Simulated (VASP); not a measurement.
Write the native input for VASP 6.6.1 that does the following.

| Quantity | Value |
| --- | --- |
| Task | single point |
| Functional | PBEsol |
| Potentials or basis | VASP PAW PBE potentials, release 64 (Ag) |
| Cutoff | 500 eV |
| k mesh | 20 × 20 × 20 |
| Occupations | fermi-dirac, width 0.1 eV |
| Spin | no spin polarisation |
| Dipole correction | no |
| Further INCAR settings | ALGO = Normal; EDIFF = 1e-06; NBANDS = 12 |

The structure of Ag lies in POSCAR:

```
Ag
1.0
    0.0000000000      2.0271315773      2.0271315773
    2.0271315773      0.0000000000      2.0271315773
    2.0271315773      2.0271315773      0.0000000000
Ag
1
Direct
    0.0000000000      0.0000000000      0.0000000000
```

These files were run (other wordings do the same):

INCAR

```
ALGO = Normal ; EDIFF = 1E-6
ENCUT = 500 ; GGA = PS
GGA_COMPAT = F ; ISIF = 2
ISMEAR = -1 ; LASPH = T
LCHARG = T ; LELF = T
LREAL = F ; LVHAR = T
LWAVE = F ; NBANDS = 12
NELM = 120 ; PREC = Accurate
SIGMA = 0.1
```

KPOINTS

```
k-points
0
Gamma
  20 20 20
```

Potentials or basis: VASP PAW PBE potentials, release 64 (Ag).

Launch:

```sh
$ cat potpaw_PBE.64/Ag/POTCAR > POTCAR
$ mpirun -np 1 vasp_std > vasp.out
```

It gave:

| Property | Result |
| --- | --- |
| Pressure | -0.2 GPa |
| Band gap on the k mesh | zero (an odd number of electrons rules out a gap without spin polarisation) |

Caveat: the PAW data sets were made with another functional, which shifts forces and pressure a little.

Wall time 26 s on 1 thread of Intel(R) Xeon(R) Processor (Emerald Rapids), on a shared host, peak memory 0.18 GiB.
